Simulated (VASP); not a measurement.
# Zr (P6/mmm) in VASP: notebook

Runs on Zr. Level: PBE. Tasks: single point, relaxation of shape and atoms at fixed volume.

All numbers are computed with VASP 6.6.1; they aren't measurements. Logs are shortened: lines on timing, memory, paths and dates and some standing lists are left out, and cuts for length are marked.

### Step 1. The cell of the first run

The structure is hexagonal, space group P6/mmm (No. 191). The conventional cell has a = 5.193 Å, b = 5.193 Å, c = 3.236 Å, α = 90.00°, β = 90.00°, γ = 120.00°. Zr (site symmetry -6m2) has 11 Zr at 3.00 to 3.41 Å within 3.9 Å. Zr (site symmetry 6/mmm) has 14 Zr at 3.24 to 3.41 Å within 4.3 Å.

This isn't the form of Zr at room conditions, which is hcp.

### Step 2. Single point, PBE (25.19 Å³/atom)

File INCAR:

```
  PREC = Accurate
  ENCUT = 500
  EDIFF = 1E-6
  ISMEAR = 1
  SIGMA = 0.2
  LREAL = False
  LASPH = True
  NELM = 120
  ALGO = Normal
  ISIF = 2
  LWAVE = False
  LCHARG = False
  GGA = PE
  NBANDS = 25
  GGA_COMPAT = False
```

File KPOINTS:

```
regular mesh
0
Gamma
  12 12 14
```

File POSCAR:

```
Zr
1.0
    5.1926719823      0.0000000000      0.0000000000
   -2.5963359911      4.4969858502      0.0000000000
    0.0000000000      0.0000000000      3.2355738530
Zr
3
Direct
    0.6666666667      0.3333333333      0.5000000000
    0.3333333333      0.6666666667      0.5000000000
    0.0000000000      0.0000000000      0.0000000000
```

Potentials or basis: VASP PAW PBE potentials, release 64 (Zr_sv).

Run with:

```
$ cat potpaw_PBE.64/Zr_sv/POTCAR > POTCAR
$ mpirun -np 1 vasp_std > vasp.out
```

OUTCAR:

```text
PREC = Accurate
   ENCUT = 500
   EDIFF = 1E-6
   ISMEAR = 1
   LREAL = False
   LASPH = True
   NELM = 120
   ISIF = 2
   GGA = PE

 ion  position               nearest neighbor table
   1  0.667  0.333  0.500-   2 3.00   2 3.00   2 3.00   3 3.41   3 3.41   3 3.41   3 3.41   3 3.41
                             3 3.41
   2  0.333  0.667  0.500-   1 3.00   1 3.00   1 3.00   3 3.41   3 3.41   3 3.41   3 3.41   3 3.41
                             3 3.41
   3  0.000  0.000  0.000-   1 3.41   2 3.41   1 3.41   2 3.41   2 3.41   2 3.41   1 3.41   1 3.41
                             1 3.41   1 3.41   2 3.41   2 3.41

  LATTYP: Found a hexagonal cell.
 ALAT       =     5.1926719823
 C/A-ratio  =     0.6231038402

  Lattice vectors:

 A1 = (   5.1926719823,   0.0000000000,   0.0000000000)
 A2 = (  -2.5963359911,   4.4969858502,   0.0000000000)
 A3 = (   0.0000000000,   0.0000000000,   3.2355738530)

Analysis of symmetry for initial positions (statically):
=====================================================================
 Subroutine PRICEL returns:
 Original cell was already a primitive cell.

 Routine SETGRP: Setting up the symmetry group for a
 hexagonal supercell.

 Subroutine GETGRP returns: Found 24 space group operations
 (whereof 24 operations were pure point group operations)
 out of a pool of 24 trial point group operations.

The static configuration has the point symmetry D_6h.

Analysis of symmetry for dynamics (positions and initial velocities):
=====================================================================
 Subroutine PRICEL returns:
 Original cell was already a primitive cell.

 Routine SETGRP: Setting up the symmetry group for a
 hexagonal supercell.

 Subroutine GETGRP returns: Found 24 space group operations
 (whereof 24 operations were pure point group operations)
 out of a pool of 24 trial point group operations.

The dynamic configuration has the point symmetry D_6h.

 Subroutine INISYM returns: Found 24 space group operations
 (whereof 24 operations are pure point group operations),
 and found     1 'primitive' translations

----------------------------------------------------------------------------------------

                                     Primitive cell

  volume of cell :      75.5551

  direct lattice vectors                    reciprocal lattice vectors
     5.192671982  0.000000000  0.000000000     0.192579081  0.111185584  0.000000000
    -2.596335991  4.496985850  0.000000000     0.000000000  0.222371169  0.000000000
     0.000000000  0.000000000  3.235573853     0.000000000  0.000000000  0.309064186

  length of vectors
     5.192671982  5.192671982  3.235573853     0.222371169  0.222371169  0.309064186

  position of ions in fractional coordinates (direct lattice)
     0.666666667  0.333333333  0.500000000
     0.333333333  0.666666667  0.500000000
     0.000000000  0.000000000  0.000000000

  ion indices of the primitive-cell ions
   primitive index   ion index
                 1           1
                 2           2
                 3           3

----------------------------------------------------------------------------------------

 KPOINTS: regular mesh

Automatic generation of k-mesh.
 Grid dimensions read from file:
 generate k-points for:   12   12   14

 Generating k-lattice:

  Cartesian coordinates                     Fractional coordinates (reciprocal lattice)
     0.016048257  0.009265465  0.000000000     0.083333333  0.000000000  0.000000000
     0.000000000  0.018530931  0.000000000     0.000000000  0.083333333  0.000000000
     0.000000000  0.000000000  0.022076013     0.000000000  0.000000000  0.071428571

  Length of vectors
     0.018530931  0.018530931  0.022076013

  Shift w.r.t. Gamma in fractional coordinates (k-lattice)
     0.000000000  0.000000000  0.000000000

 Subroutine IBZKPT returns following result:
 ===========================================

 Found    152 irreducible k-points:

 Following reciprocal coordinates:
            Coordinates               Weight
  0.000000  0.000000  0.000000      1.000000
  0.083333  0.000000  0.000000      6.000000
  0.166667  0.000000  0.000000      6.000000
  0.250000  0.000000  0.000000      6.000000
  0.333333  0.000000  0.000000      6.000000
  0.416667  0.000000  0.000000      6.000000
[... 16 lines left out ...]
  0.250000  0.000000  0.071429     12.000000
  0.333333  0.000000  0.071429     12.000000
 [... further k-points ...]
   k-points           NKPTS =    152   k-points in BZ     NKDIM =    152   number of bands    NBANDS=     25
   number of dos      NEDOS =    301   number of ions     NIONS =      3
   total plane-waves  NPLWV =  38400
   dimension x,y,z NGX =    40 NGY =   40 NGZ =   24
   dimension x,y,z NGXF=    80 NGYF=   80 NGZF=   48
   ions per type =               3
   NGX,Y,Z   is equivalent  to a cutoff of  12.81, 12.81, 12.33 a.u.
   NGXF,Y,Z  is equivalent  to a cutoff of  25.61, 25.61, 24.66 a.u.
 SYSTEM =  unknown system
   PREC   = accura    normal or accurate (medium, high low for compatibility)
   ISTART =      0    job   : 0-new  1-cont  2-samecut
   ICHARG =      2    charge: 1-file 2-atom 10-const
   ISPIN  =      1    spin polarized calculation?
   LNONCOLLINEAR =      F non collinear calculations
   LSORBIT =      F    spin-orbit coupling
   LASPH  =      T    aspherical Exc in radial PAW
   ENCUT  =  500.0 eV  36.75 Ry    6.06 a.u.   9.47  9.47  5.90*2*pi/ulx,y,z
   NELM   =    120;   NELMIN=  2; NELMDL= -5     # of ELM steps
   EDIFF  = 0.1E-05   stopping-criterion for ELM
   LREAL  =      F    real-space projection
   EDIFFG = 0.1E-04   stopping-criterion for IOM
   NSW    =      0    number of steps for IOM
   IBRION =     -1    ionic relax: 0-MD 1-quasi-New 2-CG
   NFREE  =      0    steps in history (QN), initial steepest desc. (CG)
   ISIF   =      2    stress and relaxation
   ISYM   =      2    0-nonsym 1-usesym 2-fastsym
   POTIM  = 0.5000    time-step for ionic-motion
   TEBEG  =    0.0;   TEEND  =   0.0 temperature during run
   PSTRESS=    0.0 pullay stress
   NELECT =      36.0000    total number of electrons
   NUPDOWN=      -1.0000    fix difference up-down
   EMIN   =  10.00;   EMAX   =-10.00  energy-range for DOS
   EFERMI =   0.00;   METHOD = LEGACY
   ISMEAR =     1;   SIGMA  =   0.20  broadening in eV -4-tet -1-fermi 0-gaus
   EFERMI_NEDOS =   21; number of points for ismear=-14 and -15
   IALGO  =     38    algorithm
   IMIX   =      4    mixing-type and parameters
     AMIX     =   0.40;   BMIX     =  1.00
     AMIX_MAG =   1.60;   BMIX_MAG =  1.00
  volume/ion in A,a.u.               =      25.19       169.96
  Fermi-wavevector in a.u.,A,eV,Ry     =   1.278658  2.416313 22.245069  1.634966
  Thomas-Fermi vector in A             =   2.411188
   LORBIT       =      0    0 simple, 1 ext, 2 COOP (PROOUT), +10 PAW based schemes
   GGA     = PE    functional components
   LHFCALC =     F    Hartree Fock is set to
   AEXX    =    0.0000 exact exchange contribution
   IVDW    =     0    specifies the selected vdW correction
   LEPSILON=     F    determine dielectric tensor
   LRPA    =     F    only Hartree local field effects (RPA)
 non-spin polarized calculation
 Methfessel and Paxton  Order N= 1 SIGMA  =   0.20
  energy-cutoff  :      500.00
  volume of cell :       75.56
 maximum number of plane-waves:      1962
 NGX is ok and might be reduce to    40

 number of electron      36.0000000 magnetization

 Free energy of the ion-electron system (eV)
  ---------------------------------------------------
  ext. energy  EPLUGINS =         0.00000000
  ---------------------------------------------------
  free energy    TOTEN  =       -25.41673093 eV

  energy without entropy =      -25.41878894  energy(sigma->0) =      -25.41741693

 E-fermi :   8.0264     XC(G=0): -10.7293

 val. band max:        8.0261005269   @ k =   0.3333   0.1667   0.0714
 cond. band min:       8.0273258689   @ k =   0.1667   0.1667   0.0000
 fundamental gap:      0.0012253420
 Fermi energy:         8.0263522943

 k-point     1 :       0.0000    0.0000    0.0000
  band No.  band energies     occupation
      1     -41.0860      2.00000
      2     -40.7647      2.00000
      3     -40.6218      2.00000
      4     -19.1544      2.00000
      5     -19.1544      2.00000
      6     -19.0421      2.00000
[... 17 lines left out ...]
     24      10.1048     -0.00000
     25      10.1886     -0.00000

 k-point     2 :       0.0833    0.0000    0.0000
  band No.  band energies     occupation
      1     -41.0856      2.00000
      2     -40.7629      2.00000
      3     -40.6241      2.00000
      4     -19.1780      2.00000
      5     -19.1732      2.00000
      6     -19.0180      2.00000
[... 17 lines left out ...]
     24       9.8769     -0.00000
     25      10.4883     -0.00000

 k-point     3 :       0.1667    0.0000    0.0000
  band No.  band energies     occupation
      1     -41.0844      2.00000
      2     -40.7576      2.00000
      3     -40.6307      2.00000
      4     -19.2210      2.00000
      5     -19.1950      2.00000
      6     -18.9738      2.00000
[... 17 lines left out ...]
     24       9.7995     -0.00000
     25      10.9113     -0.00000

 k-point     4 :       0.2500    0.0000    0.0000
  band No.  band energies     occupation
      1     -41.0830      2.00000
      2     -40.7491      2.00000
      3     -40.6411      2.00000
      4     -19.2622      2.00000
      5     -19.1968      2.00000
      6     -18.9311      2.00000
[... 17 lines left out ...]
     24      10.1120     -0.00000
     25      11.1804     -0.00000
[... 477 lines left out ...]
 k-point    22 :       0.1667    0.0000    0.0714
  band No.  band energies     occupation
      1     -41.0823      2.00000
      2     -40.7558      2.00000
      3     -40.6288      2.00000
      4     -19.2147      2.00000
      5     -19.1899      2.00000
      6     -18.9730      2.00000
[... 17 lines left out ...]
     24       9.8264     -0.00000
     25      10.9233     -0.00000

 k-point    23 :       0.2500    0.0000    0.0714
  band No.  band energies     occupation
      1     -41.0808      2.00000
      2     -40.7472      2.00000
      3     -40.6391      2.00000
      4     -19.2551      2.00000
      5     -19.1923      2.00000
      6     -18.9317      2.00000
[... 17 lines left out ...]
     24      10.0766     -0.00000
     25      11.2931     -0.00000

 k-point    24 :       0.3333    0.0000    0.0714
  band No.  band energies     occupation
      1     -41.0795      2.00000
      2     -40.7363      2.00000
      3     -40.6517      2.00000
      4     -19.2870      2.00000
      5     -19.1735      2.00000
      6     -18.8988      2.00000
[... 17 lines left out ...]
     24      10.4677     -0.00000
     25      11.1553     -0.00000

 [... further k-points ...]
[... 5 lines left out ...]
  --------------------------------------------------------------------------------------
  -------------------------------------------------------------------------------------
  Total       -3.3236995     -3.3236995     -3.2901141     -0.0000000     -0.0000000     -0.0000000
  in kB      -70.4804404    -70.4804404    -69.7682486     -0.0000000     -0.0000000     -0.0000000
  external PRESSURE =     -70.2430431 kB  Pullay stress =       0.0000000 kB

 VOLUME and BASIS-vectors are now :
 -----------------------------------------------------------------------------
  energy-cutoff  :      500.00
  volume of cell :       75.56
      direct lattice vectors                 reciprocal lattice vectors
     5.192671982  0.000000000  0.000000000     0.192579081  0.111185584  0.000000000
    -2.596335991  4.496985850  0.000000000     0.000000000  0.222371169  0.000000000
     0.000000000  0.000000000  3.235573853     0.000000000  0.000000000  0.309064186

 POSITION                                       TOTAL-FORCE (eV/Angst)
 -----------------------------------------------------------------------------------
      2.59634      1.49900      1.61779        -0.000000     -0.000000      0.000000
     -0.00000      2.99799      1.61779         0.000000     -0.000000     -0.000000
      0.00000      0.00000      0.00000        -0.000000      0.000000      0.000000
 -----------------------------------------------------------------------------------
    total drift:                                0.000000      0.000000      0.000000

  FREE ENERGIE OF THE ION-ELECTRON SYSTEM (eV)
  ---------------------------------------------------
  free  energy   TOTEN  =       -25.4167309279 eV

  energy  without entropy=      -25.4187889370  energy(sigma->0) =      -25.41741693
```

Run time: 7.1 min. Hardware: 1 thread of Oxide Virtual Turin-like, shared host; peak memory 0.3 GiB.

What came out:

| Property | Result |
| --- | --- |
| Free energy | -25.4167 eV |
| Pressure | -7.0 GPa |
| Band gap on the k mesh | zero (bands 18 and 19 overlap by 0.47 eV) |

Levels at points of the mesh, in eV from the Fermi level:
```tsv
k point	band 16	band 17	band 18	band 19	band 20	band 21
(0.00, 0.00, 0.00)	-0.53	-0.48	-0.48	-0.20	0.76	1.50
(0.50, 0.00, 0.00)	-0.50	-0.47	-0.41	0.05	0.61	1.09
(0.00, 0.00, 0.50)	-1.66	-1.66	-1.45	1.13	1.13	1.46
(0.50, 0.00, 0.50)	-1.27	-0.69	-0.49	0.35	0.86	0.86
```

Caveat: the cell stands under tension.

### Step 3. Relaxation of shape and atoms at fixed volume, PBE (21.03 Å³/atom)

This run uses another cell than the first one, of 21.03 Å³/atom.

File INCAR:

```
ALGO = Normal ; EDIFF = 1E-7
EDIFFG = -0.01 ; ENCUT = 500
GGA = PE ; GGA_COMPAT = False
IBRION = 2 ; ISIF = 4
ISMEAR = 1 ; LASPH = True
LCHARG = False ; LREAL = False
LWAVE = False ; NELM = 120
NELMIN = 4 ; NSW = 50
PREC = Accurate ; SIGMA = 0.2
```

File KPOINTS:

```
k-points
0
Gamma
  12 12 14
```

File POSCAR:

```
Zr
1.0
    4.8858520893      0.0000000000      0.0000000000
   -2.4429260446      4.2312720284      0.0000000000
    0.0000000000      0.0000000000      3.0511767026
Zr
3
Direct
    0.6666666667      0.3333333333      0.5000000000
    0.3333333333      0.6666666667      0.5000000000
    0.0000000000      0.0000000000      0.0000000000
```

Potentials or basis: VASP PAW PBE potentials, release 64 (Zr_sv).

Run with:

```
$ cat potpaw_PBE.64/Zr_sv/POTCAR > POTCAR
$ mpirun -np 1 vasp_std > vasp.out
```

OUTCAR:

```text
EDIFF = 1E-7
   EDIFFG = -0.01
   ENCUT = 500
   GGA = PE
   IBRION = 2
   ISIF = 4
   ISMEAR = 1
   LASPH = True
   LREAL = False
   NELM = 120
   NELMIN = 4
   NSW = 50
   PREC = Accurate

 ion  position               nearest neighbor table
   1  0.667  0.333  0.500-   2 2.82   2 2.82   2 2.82   3 3.21   3 3.21   3 3.21   3 3.21   3 3.21
                             3 3.21
   2  0.333  0.667  0.500-   1 2.82   1 2.82   1 2.82   3 3.21   3 3.21   3 3.21   3 3.21   3 3.21
                             3 3.21
   3  0.000  0.000  0.000-   1 3.21   2 3.21   1 3.21   2 3.21   2 3.21   2 3.21   1 3.21   1 3.21
                             1 3.21   1 3.21   2 3.21   2 3.21

[... 802 lines left out ...]
  -------------------------------------------------------------------------------------
  Total        4.1912329      4.1912329      4.2209690      0.0000000      0.0000000      0.0000000
  in kB      106.4568864    106.4568864    107.2121798      0.0000000      0.0000000      0.0000000
  external PRESSURE =     106.7086509 kB  Pullay stress =       0.0000000 kB

 VOLUME and BASIS-vectors are now :
 -----------------------------------------------------------------------------
  energy-cutoff  :      500.00
  volume of cell :       63.08
      direct lattice vectors                 reciprocal lattice vectors
     4.885852089  0.000000000  0.000000000     0.204672590  0.118167775  0.000000000
    -2.442926045  4.231272028  0.000000000     0.000000000  0.236335550  0.000000000
     0.000000000  0.000000000  3.051176703     0.000000000  0.000000000  0.327742408

 POSITION                                       TOTAL-FORCE (eV/Angst)
 -----------------------------------------------------------------------------------
      2.44293      1.41042      1.52559        -0.000000     -0.000000     -0.000000
     -0.00000      2.82085      1.52559         0.000000      0.000000      0.000000
      0.00000      0.00000      0.00000        -0.000000      0.000000     -0.000000
 -----------------------------------------------------------------------------------
    total drift:                                0.000000     -0.000000     -0.000000

  FREE ENERGIE OF THE ION-ELECTRON SYSTEM (eV)
  ---------------------------------------------------
  free  energy   TOTEN  =       -25.3629735623 eV

  energy  without entropy=      -25.3627270079  energy(sigma->0) =      -25.36289138

 reached required accuracy - stopping structural energy minimisation
```

CONTCAR:

```text
Zr
   1.00000000000000
     4.8858520893000001    0.0000000000000000    0.0000000000000000
    -2.4429260446000001    4.2312720284000003    0.0000000000000000
     0.0000000000000000    0.0000000000000000    3.0511767025999998
  Zr
     3
Direct
     0.6666666667000030    0.3333333332999970    0.5000000000000000
     0.3333333332999970    0.6666666667000030    0.5000000000000000
     0.0000000000000000    0.0000000000000000    0.0000000000000000

  0.00000000E+00  0.00000000E+00  0.00000000E+00
  0.00000000E+00  0.00000000E+00  0.00000000E+00
  0.00000000E+00  0.00000000E+00  0.00000000E+00
```

Wall time 5.8 min (1 thread of Oxide Virtual Turin-like, shared host); peak memory 0.25 GiB.

Results:

- Free energy: -25.3630 eV
- Pressure after relaxing: 10.7 GPa
- Band gap on the k mesh: zero (bands 18 and 19 overlap by 0.70 eV)

Final structure:
```cif
data_structure
_symmetry_space_group_name_H-M 'P 1'
_symmetry_Int_Tables_number 1
_cell_length_a 4.8859
_cell_length_b 4.8859
_cell_length_c 3.0512
_cell_angle_alpha 90.000
_cell_angle_beta 90.000
_cell_angle_gamma 120.000
_cell_volume 63.08
loop_
_atom_site_label
_atom_site_type_symbol
_atom_site_fract_x
_atom_site_fract_y
_atom_site_fract_z
_atom_site_occupancy
Zr1 Zr 0.66667 0.33333 0.50000 1
Zr2 Zr 0.33333 0.66667 0.50000 1
Zr3 Zr 0.00000 0.00000 0.00000 1
```

Levels at points of the mesh, in eV from the Fermi level:
```
           k point  band 15  band 16  band 17  band 18  band 19  band 20  band 21  band 22
(0.00, 0.00, 0.00)    -0.46    -0.46    -0.41    -0.41    -0.17     0.88     1.74     1.74
(0.50, 0.00, 0.00)    -3.08    -0.74    -0.72    -0.56    -0.05     0.76     1.15     2.01
(0.00, 0.00, 0.50)    -2.11    -2.11    -2.05    -1.25     1.27     1.27     1.86     1.86
(0.50, 0.00, 0.50)    -2.20    -1.71    -0.88    -0.46     0.24     0.99     1.58     1.63
```

(Part 1 of 2 ends here.)
